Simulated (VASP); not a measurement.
A run of VASP 6.6.1:

The input INCAR:

```
  PREC = Accurate
  ENCUT = 520
  EDIFF = 1E-6
  ISMEAR = -1
  SIGMA = 0.02
  LREAL = False
  LASPH = True
  NELM = 100
  ALGO = Normal
  ISIF = 2
  LWAVE = False
  LCHARG = False
  LDIPOL = True
  IDIPOL = 3
  DIPOL = 0.5 0.5 0.312
  NBANDS = 19
```

KPOINTS

```
Automatic mesh
0
Gamma
  12 12 1
```

File POSCAR:

```
CrO2
1.0
    2.5652296793      0.0000000000      0.0000000000
   -1.2826148397      2.2215540688      0.0000000000
    0.0000000000      0.0000000000     28.8147732808
Cr O
1 2
Direct
    0.3333333333      0.6666666667      0.3123397818
    0.6666666667      0.3333333333      0.3518704631
    0.6666666667      0.3333333333      0.2728091005
```

Potentials or basis: VASP PAW LDA potentials, release 64 (Cr_pv, O).

The run is started by

```sh
$ cat potpaw_LDA.64/Cr_pv/POTCAR potpaw_LDA.64/O/POTCAR > POTCAR
$ mpirun -np 1 vasp_std > vasp.out
```

Hardware: 1 thread of Intel(R) Xeon(R) 6975P-C (Granite Rapids) (shared host).

Problem. How long does it take, and how much memory?

Solution. It took 48 s on 1 thread of Intel(R) Xeon(R) 6975P-C (Granite Rapids) (shared host), peak memory 0.24 GiB. Counts: scf iterations 25, k points 19.
